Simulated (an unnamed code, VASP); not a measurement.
## MoSe2 in VASP and in the unnamed code

INCAR

```
PREC = Accurate ; ENCUT = 400
EDIFF = 1E-6 ; ISMEAR = 0
SIGMA = 0.02 ; LREAL = False
LASPH = True ; NELM = 120
ALGO = Normal ; ISIF = 2
LWAVE = False ; LCHARG = True
LDIPOL = True ; IDIPOL = 3
DIPOL = 0.5 0.5 0.500 ; GGA = PE
IVDW = 12 ; LELF = True
LVHAR = True ; LVACPOTAV = True
NBANDS = 20 ; GGA_COMPAT = False
NELMDL = -8
```

KPOINTS

```
regular mesh
0
Gamma
  9 9 1
```

The input POSCAR:

```
MoSe2
1.0
    3.1510000000      0.0000000000      0.0000000000
   -1.5755000000      2.7288460473      0.0000000000
    0.0000000000      0.0000000000     32.6832869434
Se Mo
2 1
Direct
    0.3333333333      0.6666666667      0.4514010548
    0.3333333333      0.6666666667      0.5485761035
    0.0000000000      0.0000000000      0.4999876968
```

Input for the unnamed code:

```yaml
crystal:
  lattice:
    - [3.151, 0.0, 0.0]
    - [-1.5755, 2.7288460473, 0.0]
    - [0.0, 0.0, 32.6832869434]
  atoms:
    - { symbol: Se, position: [0.3333333333, 0.6666666667, 0.4514010548] }
    - { symbol: Mo, position: [0.0, 0.0, 0.4999876968] }
    - { symbol: Se, position: [0.3333333333, 0.6666666667, 0.5485761035] }
  periodic: [true, true, false]
basis:
  ecutwfc: 420
kpoints:
  mp_grid: { grid: [9, 9, 1] }
hamiltonian:
  xc: pbe
  pseudopotentials: { kind: paw, paw: { folder: soft_1 } }
  dispersion: d3bj
scf:
  occupations: { method: gaussian, width: 0.02 }
output:
  forces: true
  stress: true
  eigenvalues: true
```

Alike in both runs: task single point; functional PBE; dispersion D3(BJ); k mesh 9 × 9 × 1; occupations gaussian, width 0.02 eV; no spin polarisation.

```csv
,VASP,unnamed code
version,VASP 6.6.1,unnamed code
potentials or method,"VASP PAW PBE potentials, release 64 (Se, Mo_sv), cutoff 400 eV","scalar-relativistic, plane waves, PAW"
valence electrons in the cell,26,46
```

```csv
,VASP,unnamed code,unnamed code less VASP
gap on the k mesh at the Fermi level (eV),1.82,1.82,+0.001
least direct gap on the mesh (eV),1.82,1.82,+0.001
rms of the force components (eV/Å),1.330,1.299,-0.0303
```

VASP's potentials hold 26 valence electrons a cell and the unnamed code's 46, so a difference there can come from the potentials and not from the codes. The unnamed code's warnings: structure snapped to symmetry.

Time and hardware:

|  | VASP | unnamed code |
| --- | --- | --- |
| wall time | not given | 10 s |
| run on | 1 core | 2 threads |
| processor | Intel Xeon 8259CL | Arm Neoverse N1 |
| launch command | `mpirun -np 1 vasp_std > vasp.out` | `dft run input.yaml --threads 2 --pin off --max-ram 6144MiB --backend cpu --events-out ev --progress --plain --runs-dir out` |

Each time is that of a single run on a host shared with other jobs, which can slow it. A time includes anything else that the run computed. The unnamed code was a development build.
